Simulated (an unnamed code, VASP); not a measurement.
# BaNaF in VASP and in the unnamed code

INCAR

```
  ALGO = Normal
  EDIFF = 1E-6
  EDIFFG = -0.04
  ENCUT = 600
  GGA = PE
  IBRION = 2
  ISIF = 3
  ISMEAR = 0
  LASPH = T
  LCHARG = F
  LREAL = F
  LWAVE = F
  NELM = 80
  NSW = 90
  PREC = Accurate
  SIGMA = 0.1
```

KPOINTS

```
k-points
0
Gamma
  6 6 2
```

Contents of POSCAR:

```
BaNaF
1.0
    4.4942188500      0.0000000000      0.0000000000
   -2.2471094300      3.8921077000      0.0000000000
    0.0000000000      0.0000000000      7.8920720600
Na Ba F
2 2 2
Direct
    0.3333333300      0.6666666700      0.7500000000
    0.6666666700      0.3333333300      0.2500000000
    0.0000000000      0.0000000000      0.5000000000
    0.0000000000      0.0000000000      0.0000000000
    0.3333333300      0.6666666700      0.2500000000
    0.6666666700      0.3333333300      0.7500000000
```

Input for the unnamed code:

```yaml
crystal:
  lattice:
    - [4.49421885, 0.0, 0.0]
    - [-2.24710943, 3.8921077, 0.0]
    - [0.0, 0.0, 7.89207206]
  atoms:
    - { symbol: Na, position: [0.33333333, 0.66666667, 0.75] }
    - { symbol: Na, position: [0.66666667, 0.33333333, 0.25] }
    - { symbol: Ba, position: [0.0, 0.0, 0.5] }
    - { symbol: Ba, position: [0.0, 0.0, 0.0] }
    - { symbol: F, position: [0.33333333, 0.66666667, 0.25] }
    - { symbol: F, position: [0.66666667, 0.33333333, 0.75] }
basis:
  ecutwfc: 420
kpoints:
  mp_grid: { grid: [6, 6, 2] }
hamiltonian:
  xc: pbe
scf:
  occupations: { method: gaussian, width: 0.1 }
  lower_state_search: "off"
output:
  forces: true
  stress: true
  eigenvalues: true
relax:
  adjacent_minimum: "off"
  f_tol: 0.04
  max_steps: 70
  cell: { stress_tol: 0.4 }
```

Change from the starting cell: species swapped into the NdSbPd type (P6_3/mmc, No. 194).

Alike in both runs: task relaxation of cell and atoms; functional PBE; k mesh 6 × 6 × 2; occupations gaussian, width 0.1 eV; no spin polarisation.

|  | VASP | unnamed code |
| --- | --- | --- |
| version | VASP 6.6.1 | unnamed code |
| potentials or method | VASP PAW PBE potentials, release 64 (Na_pv, Ba_sv, F), cutoff 600 eV | scalar-relativistic, plane waves, PAW |
| valence electrons in the cell | 48 | 52 |

```csv
,VASP,unnamed code,unnamed code less VASP
"gap on the k mesh at the Fermi level, each at its own relaxed structure (eV)",none,none,-
relaxed volume (Å³/atom),27.22,31.98,+4.757
relaxed length of the cell vector where the two differ most in proportion (Å),10.755,13.245,+2.4906
```

A gap of «none» marks a metal or a gap that the smearing closes. One of these differences is far larger than is usual between the two programs; its cause wasn't traced. VASP's potentials hold 48 valence electrons a cell and the unnamed code's 52, so a difference there can come from the potentials and not from the codes.

The k mesh is coarse, so the values compare programs but aren't converged. Neither program's run includes spin-orbit coupling. Noted on VASP's run: the volume moved by over 15 %.

Time and hardware:

|  | VASP | unnamed code |
| --- | --- | --- |
| wall time | not given | 101 s |
| run on | 1 core | 1 thread |
| processor | Intel Xeon 6975P-C (Granite Rapids) | Intel Xeon Platinum 8259CL (Skylake/Cascade Lake) |
| launch command | `mpirun -np 1 vasp_std > vasp.out` | `dft run input.yaml --threads 1 --pin off --max-ram 2560MiB --backend cpu --events-out ev --progress --plain --runs-dir out` |

Each run was timed once on a shared host, so it is rough. The unnamed code's time covers its whole relaxation, of 21 steps. The unnamed code was a development build.
